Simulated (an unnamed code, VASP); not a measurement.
## LiF: VASP beside the unnamed code

```xyz
2
Lattice="0.0000 2.2317 2.2317 2.2317 0.0000 2.2317 2.2317 2.2317 0.0000" Properties=species:S:1:pos:R:3 pbc="T T T"
Li    0.0000    0.0000    0.0000
F     2.2317    2.2317    2.2317
```

Alike in both runs: task single point; functional PBE; k mesh 10 × 10 × 10; occupations gaussian, width 0.02 eV; no spin polarisation.

|  | VASP | unnamed code |
| --- | --- | --- |
| version | VASP 6.6.1 | unnamed code |
| potentials or method | VASP PAW PBE potentials, release 64 (Li_sv, F) | scalar-relativistic, plane waves, PAW |
| plane-wave cutoff (eV) | 750 | 420 |
| valence electrons in the cell | 10 | 10 |

```csv
,VASP,unnamed code,unnamed code less VASP
gap on the k mesh at the Fermi level (eV),6.82,6.82,+0.002
least direct gap on the mesh (eV),6.82,6.82,+0.002
pressure (GPa),-11.0,-10.5,+0.47
```

How long it took:

- unnamed code: 2.9 s of wall time on 1 thread (processor not recorded), started by `dft run input.yaml --threads 1 --pin off --max-ram 1331MiB --backend cpu --events-out ev --progress --plain --runs-dir out`.

Each run was timed once on a host shared with other jobs, which can slow it. A time includes anything else that the run computed. The unnamed code was a development build.
